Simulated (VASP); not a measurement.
# BeSi10N16 (a cell with a defect) in VASP: single point with PBE

Aim: the single point of BeSi10N16 (a cell with a defect) with PBE.

Everything below comes from runs of VASP 6.6.1. Logs are shortened: lines on timing, memory, paths and dates and some standing lists are left out, and cuts for length are marked.

## 1. The cell of the first run

The cell holds a defect, 27 atoms: a = 7.663 Å, b = 7.663 Å, c = 5.852 Å, α = 90.00°, β = 90.00°, γ = 120.00°.

## 2. Single point, PBE

File INCAR:

```
  PREC = Accurate
  ENCUT = 520
  EDIFF = 1E-6
  ISMEAR = -1
  SIGMA = 0.01
  LREAL = False
  LASPH = True
  NELM = 120
  ALGO = Normal
  ISIF = 2
  LWAVE = False
  LCHARG = False
  GGA = PE
  NELECT = 126.0
  NBANDS = 80
  GGA_COMPAT = False
```

File KPOINTS:

```
regular mesh
0
Gamma
  1 1 1
```

File POSCAR:

```
BeSi10N16
1.0
    7.6633883300      0.0000000000      0.0000000000
   -3.8316941700      6.6366889800      0.0000000000
    0.0000000000      0.0000000000      5.8522780000
Si Be N
10 1 16
Direct
    0.2128528846      0.8263739670      0.3795551066
    0.8081315926      0.5778248780      0.1274206386
    0.1845900145      0.4106702918      0.3610418029
    0.5880360859      0.7653640264      0.3755151413
    0.7652795177      0.1697139949      0.1204826565
    0.2182790752      0.8432114292      0.8744024122
    0.8138381398      0.5795566150      0.6255135180
    0.1827591626      0.4162220059      0.8823359041
    0.5703356579      0.7374916942      0.8807949657
    0.7745245275      0.1731952489      0.6262472494
    0.4518268307      0.2120230441      0.2588306639
    0.3272502639      0.6718312420      0.3765367947
    0.6690788322      0.3225421602      0.1423155223
    0.9524077775      0.6628730099      0.3734747392
    0.2851490085      0.9614247435      0.1346617505
    0.6860670782      0.7229651735      0.1312403478
    0.3613060849      0.3563746933      0.2673297475
    0.0238763115      0.3292549955      0.1192291275
    0.7041576520      0.0284864939      0.3748461710
    0.3195406805      0.6787932979      0.8693580517
    0.6903702266      0.3321442374      0.6205523729
    0.9514184924      0.6640510070      0.8801437662
    0.2586652781      0.9510076514      0.6210291104
    0.6636470532      0.6981217613      0.6236716711
    0.3819906445      0.3900336460      0.9686703195
    0.0547035460      0.3115216046      0.6213042169
    0.7025115087      0.0222879210      0.8727866311
```

Potentials or basis: VASP PAW PBE potentials, release 64 (Si, Be, N).

Launch:

```console
$ cat potpaw_PBE.64/Si/POTCAR potpaw_PBE.64/Be/POTCAR potpaw_PBE.64/N/POTCAR > POTCAR
$ mpirun -np 1 vasp_gam > vasp.out
```

OUTCAR:

```text
PREC = Accurate
   ENCUT = 520
   EDIFF = 1E-6
   ISMEAR = -1
   LREAL = False
   LASPH = True
   NELM = 120
   ISIF = 2
   GGA = PE
   NELECT = 126.0

 ion  position               nearest neighbor table
   1  0.213  0.826  0.380-  23 1.64  15 1.69  14 1.75  12 1.79  11 2.68   6 2.90   6 2.96   7 3.04
                             2 3.08   3 3.09   4 3.14
   2  0.808  0.578  0.127-  13 1.70  14 1.73  22 1.74  16 1.78   7 2.92   7 2.94   5 2.98   9 3.02
                             4 3.07   1 3.08   6 3.13
   3  0.185  0.411  0.361-  17 1.69  12 1.74  26 1.77  18 1.77   8 2.80   4 2.92   8 3.05   1 3.09
                             5 3.13  10 3.14
   4  0.588  0.765  0.376-  16 1.72  24 1.73  19 1.75  12 1.75   9 2.90   3 2.92   9 2.96   2 3.07
                             5 3.08  10 3.08   7 3.10   1 3.14
   5  0.765  0.170  0.120-  13 1.67  18 1.73  27 1.75  19 1.76  11 2.70  10 2.89  10 2.96   2 2.98
                             4 3.08   8 3.11   3 3.13
   6  0.218  0.843  0.874-  23 1.65  15 1.71  20 1.78  22 1.81   1 2.90   1 2.96   7 3.09   2 3.13
                             8 3.15
   7  0.814  0.580  0.626-  21 1.64  14 1.74  22 1.75  24 1.79   2 2.92   2 2.94  10 2.97   1 3.04
                             9 3.07   6 3.09   4 3.10
   8  0.183  0.416  0.882-  25 1.71  18 1.74  20 1.74  26 1.78   9 2.75   3 2.80   3 3.05  10 3.11
                             5 3.11   6 3.15
   9  0.570  0.737  0.881-  20 1.74  16 1.75  24 1.76  27 1.89  25 2.37   8 2.75   4 2.90   4 2.96
                             2 3.02   7 3.07
  10  0.775  0.173  0.626-  21 1.64  27 1.76  19 1.76  26 1.86   5 2.89   5 2.96   7 2.97   4 3.08
                             8 3.11   3 3.14
  11  0.452  0.212  0.259-  17 1.57  13 1.60  15 1.84   1 2.68   5 2.70
  12  0.327  0.672  0.377-   3 1.74   4 1.75   1 1.79
  13  0.669  0.323  0.142-  11 1.60   5 1.67   2 1.70
  14  0.952  0.663  0.373-   2 1.73   7 1.74   1 1.75
  15  0.285  0.961  0.135-   1 1.69   6 1.71  11 1.84
  16  0.686  0.723  0.131-   4 1.72   9 1.75   2 1.78
  17  0.361  0.356  0.267-  11 1.57   3 1.69  25 1.76
  18  0.024  0.329  0.119-   5 1.73   8 1.74   3 1.77
  19  0.704  0.028  0.375-   4 1.75  10 1.76   5 1.76
  20  0.320  0.679  0.869-   9 1.74   8 1.74   6 1.78
  21  0.690  0.332  0.621-  10 1.64   7 1.64
  22  0.951  0.664  0.880-   2 1.74   7 1.75   6 1.81
  23  0.259  0.951  0.621-   1 1.64   6 1.65
  24  0.664  0.698  0.624-   4 1.73   9 1.76   7 1.79
  25  0.382  0.390  0.969-   8 1.71  17 1.76   9 2.37
  26  0.055  0.312  0.621-   3 1.77   8 1.78  10 1.86
  27  0.703  0.022  0.873-   5 1.75  10 1.76   9 1.89

  LATTYP: Found a hexagonal cell.
 ALAT       =     7.6633883300
 C/A-ratio  =     0.7636671597

  Lattice vectors:

 A1 = (   7.6633883300,   0.0000000000,   0.0000000000)
 A2 = (  -3.8316941700,   6.6366889800,   0.0000000000)
 A3 = (   0.0000000000,   0.0000000000,   5.8522780000)

Analysis of symmetry for initial positions (statically):
=====================================================================
 Subroutine PRICEL returns:
 Original cell was already a primitive cell.

 Routine SETGRP: Setting up the symmetry group for a
 hexagonal supercell.

 Subroutine GETGRP returns: Found  1 space group operations
 (whereof  1 operations were pure point group operations)
 out of a pool of 24 trial point group operations.

The static configuration has the point symmetry C_1 .

Analysis of symmetry for dynamics (positions and initial velocities):
=====================================================================
 Subroutine PRICEL returns:
 Original cell was already a primitive cell.

 Routine SETGRP: Setting up the symmetry group for a
 hexagonal supercell.

 Subroutine GETGRP returns: Found  1 space group operations
 (whereof  1 operations were pure point group operations)
 out of a pool of 24 trial point group operations.

The dynamic configuration has the point symmetry C_1 .

 Subroutine INISYM returns: Found  1 space group operations
 (whereof  1 operations are pure point group operations),
 and found     1 'primitive' translations

----------------------------------------------------------------------------------------

                                     Primitive cell

  volume of cell :     297.6441

  direct lattice vectors                    reciprocal lattice vectors
     7.663388330  0.000000000  0.000000000     0.130490582  0.075338772  0.000000000
    -3.831694170  6.636688980  0.000000000     0.000000000  0.150677545  0.000000000
     0.000000000  0.000000000  5.852278000     0.000000000  0.000000000  0.170873632

  length of vectors
     7.663388330  7.663388339  5.852278000     0.150677545  0.150677545  0.170873632

  position of ions in fractional coordinates (direct lattice)
     0.212852885  0.826373967  0.379555107
     0.808131593  0.577824878  0.127420639
     0.184590015  0.410670292  0.361041803
     0.588036086  0.765364026  0.375515141
     0.765279518  0.169713995  0.120482657
     0.218279075  0.843211429  0.874402412
[... 19 lines left out ...]
     0.054703546  0.311521605  0.621304217
     0.702511509  0.022287921  0.872786631

  ion indices of the primitive-cell ions
   primitive index   ion index
                 1           1
                 2           2
                 3           3
                 4           4
                 5           5
                 6           6
[... 19 lines left out ...]
                26          26
                27          27

----------------------------------------------------------------------------------------

 KPOINTS: regular mesh

Automatic generation of k-mesh.
 Grid dimensions read from file:
 generate k-points for:    1    1    1

 Generating k-lattice:

  Cartesian coordinates                     Fractional coordinates (reciprocal lattice)
     0.130490582  0.075338772  0.000000000     1.000000000  0.000000000  0.000000000
     0.000000000  0.150677545  0.000000000     0.000000000  1.000000000  0.000000000
     0.000000000  0.000000000  0.170873632     0.000000000  0.000000000  1.000000000

  Length of vectors
     0.150677545  0.150677545  0.170873632

  Shift w.r.t. Gamma in fractional coordinates (k-lattice)
     0.000000000  0.000000000  0.000000000

 Subroutine IBZKPT returns following result:
 ===========================================

 Found      1 irreducible k-points:

 Following reciprocal coordinates:
            Coordinates               Weight
  0.000000  0.000000  0.000000      1.000000
   k-points           NKPTS =      1   k-points in BZ     NKDIM =      1   number of bands    NBANDS=     80
   number of dos      NEDOS =    301   number of ions     NIONS =     27
   total plane-waves  NPLWV = 172800
   dimension x,y,z NGX =    60 NGY =   60 NGZ =   48
   dimension x,y,z NGXF=   120 NGYF=  120 NGZF=   96
   ions per type =              10   1  16
   NGX,Y,Z   is equivalent  to a cutoff of  13.02, 13.02, 13.64 a.u.
   NGXF,Y,Z  is equivalent  to a cutoff of  26.03, 26.03, 27.27 a.u.
 SYSTEM =  unknown system
   PREC   = accura    normal or accurate (medium, high low for compatibility)
   ISTART =      0    job   : 0-new  1-cont  2-samecut
   ICHARG =      2    charge: 1-file 2-atom 10-const
   ISPIN  =      1    spin polarized calculation?
   LNONCOLLINEAR =      F non collinear calculations
   LSORBIT =      F    spin-orbit coupling
   LASPH  =      T    aspherical Exc in radial PAW
   ENCUT  =  520.0 eV  38.22 Ry    6.18 a.u.  14.25 14.25 10.88*2*pi/ulx,y,z
   NELM   =    120;   NELMIN=  2; NELMDL= -5     # of ELM steps
   EDIFF  = 0.1E-05   stopping-criterion for ELM
   LREAL  =      F    real-space projection
   EDIFFG = 0.1E-04   stopping-criterion for IOM
   NSW    =      0    number of steps for IOM
   IBRION =     -1    ionic relax: 0-MD 1-quasi-New 2-CG
   NFREE  =      0    steps in history (QN), initial steepest desc. (CG)
   ISIF   =      2    stress and relaxation
   ISYM   =      2    0-nonsym 1-usesym 2-fastsym
   POTIM  = 0.5000    time-step for ionic-motion
   TEBEG  =    0.0;   TEEND  =   0.0 temperature during run
   PSTRESS=    0.0 pullay stress
   NELECT =     126.0000    total number of electrons
   NUPDOWN=      -1.0000    fix difference up-down
   EMIN   =  10.00;   EMAX   =-10.00  energy-range for DOS
   EFERMI =   0.00;   METHOD = LEGACY
   ISMEAR =    -1;   SIGMA  =   0.01  broadening in eV -4-tet -1-fermi 0-gaus
   EFERMI_NEDOS =   21; number of points for ismear=-14 and -15
   IALGO  =     38    algorithm
   IMIX   =      4    mixing-type and parameters
     AMIX     =   0.40;   BMIX     =  1.00
     AMIX_MAG =   1.60;   BMIX_MAG =  1.00
  volume/ion in A,a.u.               =      11.02        74.39
  Fermi-wavevector in a.u.,A,eV,Ry     =   1.229228  2.322905 20.558438  1.511003
  Thomas-Fermi vector in A             =   2.364124
   LORBIT       =      0    0 simple, 1 ext, 2 COOP (PROOUT), +10 PAW based schemes
   GGA     = PE    functional components
   LHFCALC =     F    Hartree Fock is set to
   AEXX    =    0.0000 exact exchange contribution
   IVDW    =     0    specifies the selected vdW correction
   LEPSILON=     F    determine dielectric tensor
   LRPA    =     F    only Hartree local field effects (RPA)
 non-spin polarized calculation
  energy-cutoff  :      520.00
  volume of cell :      297.64
 maximum number of plane-waves:      3980
 NGX is ok and might be reduce to    60
   NGX = 29   NGY = 29   NGZ = 21

 number of electron     126.0000006 magnetization

 Free energy of the ion-electron system (eV)
  ---------------------------------------------------
  ext. energy  EPLUGINS =         0.00000000
  ---------------------------------------------------
  free energy    TOTEN  =      -180.95010847 eV

  energy without entropy =     -180.95010847  energy(sigma->0) =     -180.95010847

 E-fermi :   6.4333     XC(G=0): -10.5154

 val. band max:        6.1905041196   @ k =   0.0000   0.0000   0.0000
 cond. band min:       8.8662642721   @ k =   0.0000   0.0000   0.0000
 fundamental gap:      2.6757601525
 Fermi energy:         6.4333127586

 k-point     1 :       0.0000    0.0000    0.0000
  band No.  band energies     occupation
      1     -12.6040      2.00000
      2     -11.3535      2.00000
      3     -10.9851      2.00000
      4     -10.6850      2.00000
      5     -10.2704      2.00000
      6     -10.2037      2.00000
[... 67 lines left out ...]
     74      11.8174      0.00000
     75      11.9869      0.00000
 [bands above 75 left out]

------------------------ aborting loop because EDIFF is reached ----------------------------------------

  FORCE on cell =-STRESS in cart. coord.  units (eV):
  Direction    XX          YY          ZZ          XY          YZ          ZX
  --------------------------------------------------------------------------------------
  -------------------------------------------------------------------------------------
  Total       45.5609125     37.1050775     45.4222027     -3.7461618      0.8266735      0.0731518
  in kB      245.2481549    199.7315527    244.5014994    -20.1650762      4.4498702      0.3937664
  external PRESSURE =     229.8270690 kB  Pullay stress =       0.0000000 kB

 VOLUME and BASIS-vectors are now :
 -----------------------------------------------------------------------------
  energy-cutoff  :      520.00
  volume of cell :      297.64
      direct lattice vectors                 reciprocal lattice vectors
     7.663388330  0.000000000  0.000000000     0.130490582  0.075338772  0.000000000
    -3.831694170  6.636688980  0.000000000     0.000000000  0.150677545  0.000000000
     0.000000000  0.000000000  5.852278000     0.000000000  0.000000000  0.170873632

 POSITION                                       TOTAL-FORCE (eV/Angst)
 -----------------------------------------------------------------------------------
     -1.53524      5.48439      2.22126         0.013012     -0.000115      0.104692
      3.97898      3.83484      0.74570        -0.006701      0.074314      0.048760
     -0.15898      2.72549      2.11292        -0.220170     -0.000946     -0.246876
      1.57371      5.07948      2.19762         0.014114     -0.082811      0.040753
      5.21434      1.12634      0.70510        -0.051767     -0.019946      0.007281
     -1.55817      5.59613      5.11725         0.072720      0.069597      0.113812
[... 19 lines left out ...]
     -0.77444      2.06747      3.63604         0.332308     -0.105117      0.027102
      5.29822      0.14792      5.10779         0.072685     -0.038979      0.002332
 -----------------------------------------------------------------------------------
    total drift:                                0.000354     -0.000239     -0.000625

  FREE ENERGIE OF THE ION-ELECTRON SYSTEM (eV)
  ---------------------------------------------------
  free  energy   TOTEN  =      -180.9501084733 eV

  energy  without entropy=     -180.9501084732  energy(sigma->0) =     -180.95010847
```

It took 50 s on 1 thread of Intel Xeon (Emerald Rapids), shared host; peak memory 0.4 GiB.

Results:

- Free energy: -180.9501 eV
- Largest force: 1.507 eV/Å

Forces on the atoms (eV/Å):
```
Si   0.013  0.000  0.105
Si  -0.007  0.074  0.049
Si  -0.220 -0.001 -0.247
Si   0.014 -0.083  0.041
Si  -0.052 -0.020  0.007
Si   0.073  0.070  0.114
Si   0.059  0.024  0.105
Si  -0.049  0.023  0.207
Si   0.032  0.419  0.164
Si   0.012 -0.003  0.060
Be  -0.342 -0.488 -1.385
N    0.040  0.006  0.094
N    0.231 -0.037 -0.189
N    0.026  0.065  0.042
N    0.296  0.064  0.023
N    0.094  0.205  0.108
N   -0.139  0.061 -1.198
N   -0.268  0.103  0.063
N    0.058  0.029  0.082
N    0.017 -0.008  0.028
N    0.084  0.009  0.140
N    0.014  0.166  0.074
N   -0.092  0.087  0.107
N   -0.127 -0.269  0.197
N   -0.173 -0.352  1.179
N    0.332 -0.105  0.027
N    0.073 -0.039  0.002
```

Caveat: the k points lie up to 1.07 Å⁻¹ apart, too coarse for converged energies, forces and pressures; the cell carries a net charge on a neutralising background, which shifts energy and pressure; the cell is charged against a uniform background, so pressure and absolute levels hang on convention.
